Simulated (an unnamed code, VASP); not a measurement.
Two plane-wave programs on TiSi2

```xyz
6
Lattice="0.0000 4.1180 4.2189 2.3865 0.0000 4.2189 2.3865 4.1180 0.0000" Properties=species:S:1:pos:R:3 pbc="T T T"
Ti    3.5797    6.1770    6.3283
Ti    2.3865    4.1180    4.2189
Si    1.1932    0.6836    2.1094
Si    1.1932    3.4344    2.1094
Si    2.3865    1.3754    4.2189
Si    2.3865    6.8606    4.2189
```

Change from the starting cell: zz strain of -1 %, PAW files.

Alike in both runs: task electric field gradients; functional PBEsol; k mesh 8 × 8 × 8; occupations fermi-dirac, width 0.08 eV; no spin polarisation.

|  | VASP | unnamed code |
| --- | --- | --- |
| version | VASP 6.6.1 | unnamed code |
| potentials or method | VASP PAW PBE potentials, release 64 (Ti_sv, Si) | PAW with the unnamed code's default frozen-core files, scalar-relativistic |
| plane-wave cutoff (eV) | 520 | 420 |
| valence electrons in the cell | 40 | 40 |

|  | VASP | unnamed code | unnamed code less VASP |
| --- | --- | --- | --- |
| pressure (GPa) | 0.2 | 0.1 | -0.13 |
| traceless stress, the component that is largest in VASP (GPa) | 2.39 | 2.34 | -0.054 |
| rms of the force components (eV/Å) | 0.076 | 0.076 | -0.0001 |
| size of Vzz on the site where it differs most (V/Å²) | 12.7 | 13.7 | +1.00 |

VASP's potentials were made for PBE, not for PBEsol. Atom by atom the forces differ by 0.000 eV/Å (rms over components).

Cost of the runs:

|  | VASP | unnamed code |
| --- | --- | --- |
| wall time | not given | 7.8 s |
| run on | 1 core | 2 threads |
| processor | Intel Xeon 6975P-C (Granite Rapids) | Arm Neoverse V1 |
| launch command | `mpirun -np 1 vasp_std > vasp.out` | `dft run input.yaml --threads 2 --pin off --max-ram 8192MiB --backend cpu --events-out ev --progress --plain --runs-dir out` |

Each run was timed once on a shared host, so it is rough. A time includes anything else that the run computed. The unnamed code was a development build. These times show the scale of the cost.
